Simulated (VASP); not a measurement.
Crystal: SbS5.

```
Sb S
1.0
     0.00000    4.45605    4.45605
     4.45605    0.00000    4.45605
     4.45605    4.45605    0.00000
Sb S
1 5
Direct
  0.75000 0.75000 0.75000
  0.91034 0.91034 0.91034
  0.91034 0.91034 0.26897
  0.91034 0.26897 0.91034
  0.26897 0.91034 0.91034
  0.25000 0.25000 0.25000
```

The cell was generated, and may not be a known phase.

| Quantity | Value |
| --- | --- |
| Program | VASP 6.6.1 |
| Task | relaxation of cell and atoms |
| Functional | PBE |
| Potentials or basis | VASP PAW PBE potentials, release 64 (Sb, S) |
| Cutoff | 600 eV |
| k mesh | 4 × 4 × 4 |
| Occupations | gaussian, width 0.1 eV |
| Spin | no spin polarisation |

At the start: pressure 7.1 GPa; volume 29.49 Å³/atom.

Question: Where does the relaxation end?

Answer: Over 7 steps the energy falls by 186.4 meV/atom and the volume is 34.18 Å³/atom (+15.9 %); space group F-43m (No. 216, to 0.1 Å) before and after.

The path:
| step | energy change (eV) | largest force (eV/Å) | pressure (GPa) | volume (Å³) |
| --- | --- | --- | --- | --- |
| 1 | 0.0000 | 2.4593 | 7.14 | 176.96 |
| 2 | -1.0455 | 0.3725 | -1.19 | 212.80 |
| 3 | -1.0489 | 0.4368 | -0.79 | 209.76 |
| 4 | -1.0963 | 0.2891 | -0.18 | 205.41 |
| 5 | -1.1094 | 0.1198 | 0.45 | 201.84 |
| 6 | -1.1174 | 0.0291 | 0.21 | 203.88 |
| 7 | -1.1185 | 0.0198 | 0.07 | 205.08 |

Final structure:
```
Sb S
1.0
     0.00000    4.68052    4.68052
     4.68052    0.00000    4.68052
     4.68052    4.68052    0.00000
Sb S
1 5
Cartesian
  7.0208 7.0208 7.0208
  8.4191 8.4191 8.4191
  5.6224 5.6224 8.4191
  5.6224 8.4191 5.6224
  8.4191 5.6224 5.6224
  2.3403 2.3403 2.3403
```

Caveat: the volume moved by over 15 % at a fixed basis, so the end points are rough; an odd number of electrons without spin polarisation forces a metal; a magnetic or distorted state may lie lower.

The PBE cell relaxation behind this (6 atoms in its input) took 3.3 min of wall time on one MPI rank of AMD EPYC 9R45 (Zen 5). The command was `mpirun -np 1 vasp_std > vasp.out`. The host was shared with other jobs.
